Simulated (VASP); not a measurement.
# CaO (P6_3/mmc) in VASP: further runs

The runs below take CaO through single point, with PBE.

Everything below comes from runs of VASP 6.6.1. Logs are shortened: lines on timing, memory, paths and dates and some standing lists are left out, and cuts for length are marked.

### Step 1. The cell of the first run

Symmetry: P6_3/mmc, No. 194, hexagonal system. Conventional cell: a = 3.872 Å, b = 3.872 Å, c = 4.857 Å, α = 90.00°, β = 90.00°, γ = 120.00°. Within 3.0 Å of Ca (site symmetry -6m2) lie 5 O at 2.24 to 2.43 Å. O (site symmetry -6m2) has 5 Ca at 2.24 to 2.43 Å within 3.0 Å.

### Step 2. Single point, PBE (strain -0.030 along x and y, +0.015 along z)

INCAR

```
SYSTEM = CaO
PREC     = Accurate       ! precision mode
ENCUT    = 520            ! plane-wave cutoff, eV
EDIFF    = 1E-6           ! SCF threshold, eV
ISMEAR   = 0              ! smearing method
SIGMA    = 0.05           ! smearing width, eV
LREAL    = .False.        ! projectors in reciprocal space
LASPH    = .True.         ! aspherical terms in the spheres
NELM     = 100            ! most SCF steps
ALGO     = Normal         ! electronic algorithm
ISIF     = 2              ! what is computed and relaxed
LWAVE    = .False.        ! write WAVECAR
LCHARG   = .False.        ! write CHGCAR
GGA      = PE             ! functional
NBANDS   = 24             ! bands
```

KPOINTS

```
Automatic mesh
0
Gamma
  9 9 6
  0 0 0
```

POSCAR

```
CaO
1.0
    3.8722165498      0.0000000000      0.0000000000
   -1.9361082749      3.3534379011      0.0000000000
    0.0000000000      0.0000000000      4.8566126101
Ca O
2 2
Direct
    0.3333333333      0.6666666667      0.7500000000
    0.6666666667      0.3333333333      0.2500000000
    0.3333333333      0.6666666667      0.2500000000
    0.6666666667      0.3333333333      0.7500000000
```

Potentials or basis: VASP PAW PBE potentials, release 64 (Ca_sv, O).

Launch:

```bash
> cat potpaw_PBE.64/Ca_sv/POTCAR potpaw_PBE.64/O/POTCAR > POTCAR
> mpirun -np 1 vasp_std > vasp.out
```

OUTCAR:

```text
SYSTEM = CaO
   PREC = Accurate
   ENCUT = 520
   EDIFF = 1E-6
   ISMEAR = 0
   LREAL = .False.
   LASPH = .True.
   NELM = 100
   ISIF = 2
   GGA = PE

 ion  position               nearest neighbor table
   1  0.333  0.667  0.750-   4 2.24   4 2.24   4 2.24   3 2.43   3 2.43
   2  0.667  0.333  0.250-   3 2.24   3 2.24   3 2.24   4 2.43   4 2.43
   3  0.333  0.667  0.250-   2 2.24   2 2.24   2 2.24   1 2.43   1 2.43
   4  0.667  0.333  0.750-   1 2.24   1 2.24   1 2.24   2 2.43   2 2.43

  LATTYP: Found a hexagonal cell.
 ALAT       =     3.8722165498
 C/A-ratio  =     1.2542203019

  Lattice vectors:

 A1 = (   3.8722165498,   0.0000000000,   0.0000000000)
 A2 = (  -1.9361082749,   3.3534379011,   0.0000000000)
 A3 = (   0.0000000000,   0.0000000000,   4.8566126101)

Analysis of symmetry for initial positions (statically):
=====================================================================
 Subroutine PRICEL returns:
 Original cell was already a primitive cell.

 Routine SETGRP: Setting up the symmetry group for a
 hexagonal supercell.

 Subroutine GETGRP returns: Found 24 space group operations
 (whereof 12 operations were pure point group operations)
 out of a pool of 24 trial point group operations.

The static configuration has the point symmetry D_3d.
 The point group associated with its full space group is D_6h.

Analysis of symmetry for dynamics (positions and initial velocities):
=====================================================================
 Subroutine PRICEL returns:
 Original cell was already a primitive cell.

 Routine SETGRP: Setting up the symmetry group for a
 hexagonal supercell.

 Subroutine GETGRP returns: Found 24 space group operations
 (whereof 12 operations were pure point group operations)
 out of a pool of 24 trial point group operations.

The dynamic configuration has the point symmetry D_3d.
 The point group associated with its full space group is D_6h.

 Subroutine INISYM returns: Found 24 space group operations
 (whereof 12 operations are pure point group operations),
 and found     1 'primitive' translations

----------------------------------------------------------------------------------------

                                     Primitive cell

  volume of cell :      63.0643

  direct lattice vectors                    reciprocal lattice vectors
     3.872216550  0.000000000  0.000000000     0.258250020  0.149100718  0.000000000
    -1.936108275  3.353437901  0.000000000     0.000000000  0.298201437  0.000000000
     0.000000000  0.000000000  4.856612610     0.000000000  0.000000000  0.205904831

  length of vectors
     3.872216550  3.872216550  4.856612610     0.298201437  0.298201437  0.205904831

  position of ions in fractional coordinates (direct lattice)
     0.333333333  0.666666667  0.750000000
     0.666666667  0.333333333  0.250000000
     0.333333333  0.666666667  0.250000000
     0.666666667  0.333333333  0.750000000

  ion indices of the primitive-cell ions
   primitive index   ion index
                 1           1
                 2           2
                 3           3
                 4           4

----------------------------------------------------------------------------------------

 KPOINTS: Automatic mesh

Automatic generation of k-mesh.
 Grid dimensions read from file:
 generate k-points for:    9    9    6

 Generating k-lattice:

  Cartesian coordinates                     Fractional coordinates (reciprocal lattice)
     0.028694447  0.016566746  0.000000000     0.111111111 -0.000000000  0.000000000
     0.000000000  0.033133493  0.000000000     0.000000000  0.111111111  0.000000000
     0.000000000  0.000000000  0.034317472     0.000000000  0.000000000  0.166666667

  Length of vectors
     0.033133493  0.033133493  0.034317472

  Shift w.r.t. Gamma in fractional coordinates (k-lattice)
     0.000000000  0.000000000  0.000000000

 Subroutine IBZKPT returns following result:
 ===========================================

 Found     48 irreducible k-points:

 Following reciprocal coordinates:
            Coordinates               Weight
  0.000000  0.000000  0.000000      1.000000
  0.111111  0.000000  0.000000      6.000000
  0.222222  0.000000  0.000000      6.000000
  0.333333  0.000000  0.000000      6.000000
  0.444444  0.000000  0.000000      6.000000
  0.111111  0.111111  0.000000      6.000000
[... 16 lines left out ...]
  0.333333  0.222222  0.166667     24.000000
  0.333333  0.333333  0.166667      4.000000
 [... further k-points ...]
   k-points           NKPTS =     48   k-points in BZ     NKDIM =     48   number of bands    NBANDS=     24
   number of dos      NEDOS =    301   number of ions     NIONS =      4
   total plane-waves  NPLWV =  32400
   dimension x,y,z NGX =    30 NGY =   30 NGZ =   36
   dimension x,y,z NGXF=    60 NGYF=   60 NGZF=   72
   ions per type =               2   2
   NGX,Y,Z   is equivalent  to a cutoff of  12.88, 12.88, 12.32 a.u.
   NGXF,Y,Z  is equivalent  to a cutoff of  25.76, 25.76, 24.65 a.u.
 SYSTEM =  CaO
   PREC   = accura    normal or accurate (medium, high low for compatibility)
   ISTART =      0    job   : 0-new  1-cont  2-samecut
   ICHARG =      2    charge: 1-file 2-atom 10-const
   ISPIN  =      1    spin polarized calculation?
   LNONCOLLINEAR =      F non collinear calculations
   LSORBIT =      F    spin-orbit coupling
   LASPH  =      T    aspherical Exc in radial PAW
   ENCUT  =  520.0 eV  38.22 Ry    6.18 a.u.   7.20  7.20  9.03*2*pi/ulx,y,z
   NELM   =    100;   NELMIN=  2; NELMDL= -5     # of ELM steps
   EDIFF  = 0.1E-05   stopping-criterion for ELM
   LREAL  =      F    real-space projection
   EDIFFG = 0.1E-04   stopping-criterion for IOM
   NSW    =      0    number of steps for IOM
   IBRION =     -1    ionic relax: 0-MD 1-quasi-New 2-CG
   NFREE  =      0    steps in history (QN), initial steepest desc. (CG)
   ISIF   =      2    stress and relaxation
   ISYM   =      2    0-nonsym 1-usesym 2-fastsym
   POTIM  = 0.5000    time-step for ionic-motion
   TEBEG  =    0.0;   TEEND  =   0.0 temperature during run
   PSTRESS=    0.0 pullay stress
   NELECT =      32.0000    total number of electrons
   NUPDOWN=      -1.0000    fix difference up-down
   EMIN   =  10.00;   EMAX   =-10.00  energy-range for DOS
   EFERMI =   0.00;   METHOD = LEGACY
   ISMEAR =     0;   SIGMA  =   0.05  broadening in eV -4-tet -1-fermi 0-gaus
   EFERMI_NEDOS =   21; number of points for ismear=-14 and -15
   IALGO  =     38    algorithm
   IMIX   =      4    mixing-type and parameters
     AMIX     =   0.40;   BMIX     =  1.00
     AMIX_MAG =   1.60;   BMIX_MAG =  1.00
  volume/ion in A,a.u.               =      15.77       106.39
  Fermi-wavevector in a.u.,A,eV,Ry     =   1.305761  2.467531 23.198095  1.705012
  Thomas-Fermi vector in A             =   2.436608
   LORBIT       =      0    0 simple, 1 ext, 2 COOP (PROOUT), +10 PAW based schemes
   GGA     = PE    functional components
   LHFCALC =     F    Hartree Fock is set to
   AEXX    =    0.0000 exact exchange contribution
   IVDW    =     0    specifies the selected vdW correction
   LEPSILON=     F    determine dielectric tensor
   LRPA    =     F    only Hartree local field effects (RPA)
 non-spin polarized calculation
 Gauss-broadening in eV      SIGMA  =   0.05
  energy-cutoff  :      520.00
  volume of cell :       63.06
 maximum number of plane-waves:      1716
 NGX is ok and might be reduce to    30

 number of electron      31.9999981 magnetization

 Free energy of the ion-electron system (eV)
  ---------------------------------------------------
  ext. energy  EPLUGINS =         0.00000000
  ---------------------------------------------------
  free energy    TOTEN  =       -25.24030220 eV

  energy without entropy =      -25.24030220  energy(sigma->0) =      -25.24030220

 E-fermi :   1.8264     XC(G=0):  -9.6115

 val. band max:        1.4968020014   @ k =   0.0000   0.0000   0.0000
 cond. band min:       4.9489795339   @ k =   0.0000   0.0000   0.0000
 fundamental gap:      3.4521775325
 Fermi energy:         1.8264039743

 k-point     1 :       0.0000    0.0000    0.0000
  band No.  band energies     occupation
      1     -35.8817      2.00000
      2     -35.7378      2.00000
      3     -17.2899      2.00000
      4     -16.9675      2.00000
      5     -16.9675      2.00000
      6     -16.7714      2.00000
[... 16 lines left out ...]
     23      10.2264      0.00000
     24      10.7050      0.00000

 k-point     2 :       0.1111    0.0000    0.0000
  band No.  band energies     occupation
      1     -35.8755      2.00000
      2     -35.7393      2.00000
      3     -17.2705      2.00000
      4     -17.0500      2.00000
      5     -16.9808      2.00000
      6     -16.8693      2.00000
[... 16 lines left out ...]
     23      10.3253      0.00000
     24      10.3899      0.00000

 k-point     3 :       0.2222    0.0000    0.0000
  band No.  band energies     occupation
      1     -35.8587      2.00000
      2     -35.7441      2.00000
      3     -17.2416      2.00000
      4     -17.2160      2.00000
      5     -17.0868      2.00000
      6     -17.0126      2.00000
[... 16 lines left out ...]
     23      10.0782      0.00000
     24      10.3163      0.00000
[... 514 lines left out ...]
 k-point    23 :       0.3333    0.2222    0.1667
  band No.  band energies     occupation
      1     -35.8020      2.00000
      2     -35.7737      2.00000
      3     -17.6240      2.00000
      4     -17.5655      2.00000
      5     -17.1254      2.00000
      6     -16.9232      2.00000
[... 16 lines left out ...]
     23      10.2982      0.00000
     24      10.5124      0.00000

 k-point    24 :       0.3333    0.3333    0.1667
  band No.  band energies     occupation
      1     -35.7867      2.00000
      2     -35.7867      2.00000
      3     -17.6100      2.00000
      4     -17.6100      2.00000
      5     -17.1552      2.00000
      6     -16.8613      2.00000
[... 16 lines left out ...]
     23      10.2672      0.00000
     24      10.5705      0.00000

 [... further k-points ...]

------------------------ aborting loop because EDIFF is reached ----------------------------------------

  FORCE on cell =-STRESS in cart. coord.  units (eV):
  Direction    XX          YY          ZZ          XY          YZ          ZX
  --------------------------------------------------------------------------------------
  -------------------------------------------------------------------------------------
  Total        3.2681715      3.2681715      0.7741111      0.0000000     -0.0000000      0.0000000
  in kB       83.0294286     83.0294286     19.6666546      0.0000000     -0.0000000      0.0000000
  external PRESSURE =      61.9085039 kB  Pullay stress =       0.0000000 kB

 VOLUME and BASIS-vectors are now :
 -----------------------------------------------------------------------------
  energy-cutoff  :      520.00
  volume of cell :       63.06
      direct lattice vectors                 reciprocal lattice vectors
     3.872216550  0.000000000  0.000000000     0.258250020  0.149100718  0.000000000
    -1.936108275  3.353437901  0.000000000     0.000000000  0.298201437  0.000000000
     0.000000000  0.000000000  4.856612610     0.000000000  0.000000000  0.205904831

 POSITION                                       TOTAL-FORCE (eV/Angst)
 -----------------------------------------------------------------------------------
     -0.00000      2.23563      3.64246         0.000000     -0.000000      0.000000
      1.93611      1.11781      1.21415        -0.000000      0.000000      0.000000
     -0.00000      2.23563      1.21415         0.000000     -0.000000     -0.000000
      1.93611      1.11781      3.64246        -0.000000      0.000000     -0.000000
 -----------------------------------------------------------------------------------
    total drift:                               -0.000000     -0.000000     -0.000000

  FREE ENERGIE OF THE ION-ELECTRON SYSTEM (eV)
  ---------------------------------------------------
  free  energy   TOTEN  =       -25.2403021958 eV

  energy  without entropy=      -25.2403021958  energy(sigma->0) =      -25.24030220
```

Run time: 33 s. Hardware: 1 thread of Intel Xeon 6975P-C (Granite Rapids), shared host; peak memory 0.21 GiB.

What came out:

| Property | Result |
| --- | --- |
| Free energy | -25.2403 eV |
| Pressure | 6.2 GPa |
| Band gap on the k mesh | 3.45 eV |

Caveat: the cell differs from its parent crystal (strain -0.030 along x and y, +0.015 along z); the stress differs along the axes, from 2 to 8 GPa. A k mesh can miss the band edges.

### Step 3. Single point, PBE (strain -0.015 along x and y, -0.015 along z)

INCAR, as its differences from that of step 2:

```diff
@@ -3,3 +3,3 @@
 ENCUT    = 520            ! plane-wave cutoff, eV
-EDIFF    = 1E-6           ! SCF threshold, eV
+EDIFF    = 1E-7           ! SCF threshold, eV
 ISMEAR   = 0              ! smearing method
@@ -12,4 +12,6 @@
 LWAVE    = .False.        ! write WAVECAR
-LCHARG   = .False.        ! write CHGCAR
+LCHARG   = .True.         ! write CHGCAR
 GGA      = PE             ! functional
+LELF     = .True.         ! ELF
+LVHAR    = .True.       
 NBANDS   = 24             ! bands
```

KPOINTS

```
regular mesh
0
Gamma
  9 9 6
  0 0 0
```

POSCAR

```
CaO
1.0
    3.9320961871      0.0000000000      0.0000000000
   -1.9660480935      3.4052951882      0.0000000000
    0.0000000000      0.0000000000      4.7130674098
Ca O
2 2
Direct
    0.3333333333      0.6666666667      0.7500000000
    0.6666666667      0.3333333333      0.2500000000
    0.3333333333      0.6666666667      0.2500000000
    0.6666666667      0.3333333333      0.7500000000
```

Potentials or basis: VASP PAW PBE potentials, release 64 (Ca_sv, O).

Launch:

```bash
> cat potpaw_PBE.64/Ca_sv/POTCAR potpaw_PBE.64/O/POTCAR > POTCAR
> mpirun -np 1 vasp_std > vasp.out
```

Run time: 44 s. Hardware: 1 thread of Intel Xeon 6975P-C (Granite Rapids), shared host; peak memory 0.21 GiB.

Results (log left out):

- Free energy: -25.2750 eV
- Pressure: 6.1 GPa
- Band gap on the k mesh: 3.32 eV

Stress tensor (GPa, compression positive):
```
5.76 0.00 0.00
0.00 5.76 0.00
0.00 0.00 6.73
```

Levels at points of the mesh, in eV from the valence-band top:
| k point | band 13 | band 14 | band 15 | band 16 | band 17 | band 18 | band 19 | band 20 |
| --- | --- | --- | --- | --- | --- | --- | --- | --- |
| (0.00, 0.00, 0.00) | -1.24 | -1.24 | -1.07 | 0.00 | 3.32 | 6.24 | 6.24 | 7.91 |
| (0.00, 0.00, 0.50) | -1.37 | -1.37 | -1.37 | -1.37 | 5.14 | 5.14 | 7.98 | 7.98 |

Caveat: the cell differs from its parent crystal (strain -0.015 along x and y, -0.015 along z); the cell stands under pressure. A k mesh can miss the band edges.
